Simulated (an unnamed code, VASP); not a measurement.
Two plane-wave programs on Pt3Cl

```xyz
8
Lattice="6.6793 0.0000 0.0000 -3.3397 5.7845 0.0000 0.0000 0.0000 3.6415" Properties=species:S:1:pos:R:3 pbc="T T T"
Pt    3.3397    3.8539    0.9104
Pt   -1.6677    4.8192    2.7311
Pt    1.6719    0.9653    0.9104
Pt    0.0000    1.9306    2.7311
Pt    5.0074    0.9653    0.9104
Pt    1.6677    4.8192    2.7311
Cl    0.0000    3.8563    0.9104
Cl    3.3397    1.9282    2.7311
```

Alike in both runs: functional PBE; k mesh 3 × 3 × 6; occupations gaussian, width 0.1 eV; no spin polarisation.

The unnamed code relaxed the structure, and its values are those at the end. VASP's run is a single point on that final structure, the one shown.

```csv
,VASP,unnamed code
version,VASP 6.6.1,unnamed code
potentials or method,"VASP PAW PBE potentials, release 64 (Pt, Cl)","scalar-relativistic, plane waves, PAW"
plane-wave cutoff (eV),520,420
valence electrons in the cell,74,122
```

```csv
,VASP,unnamed code,unnamed code less VASP
gap on the k mesh at the Fermi level (eV),none,none,-
pressure (GPa),-0.4,-0.2,+0.22
rms of the force components (eV/Å),0.010,0.001,-0.0086
```

A gap of «none» marks a metal or a gap that the smearing closes. VASP's potentials hold 74 valence electrons a cell and the unnamed code's 122, so a difference there can come from the potentials and not from the codes.

The k mesh is coarse, so the values compare programs but aren't converged. Neither program's run includes spin-orbit coupling.

Cost of the runs:

|  | unnamed code | VASP |
| --- | --- | --- |
| wall time | 30 s | not given |
| run on | 1 thread | 1 core |
| processor | Arm Neoverse V2 | Intel Xeon 6975P-C (Granite Rapids) |
| launch command | `dft run input.yaml --threads 1 --pin off --max-ram 2560MiB --backend cpu --events-out ev --progress --plain --runs-dir out` | `mpirun -np 1 vasp_std > vasp.out` |

Each run was timed once on a shared host, so it is rough. The unnamed code's time covers its whole relaxation, of 4 steps. The unnamed code was a development build. These times show the scale of the cost.
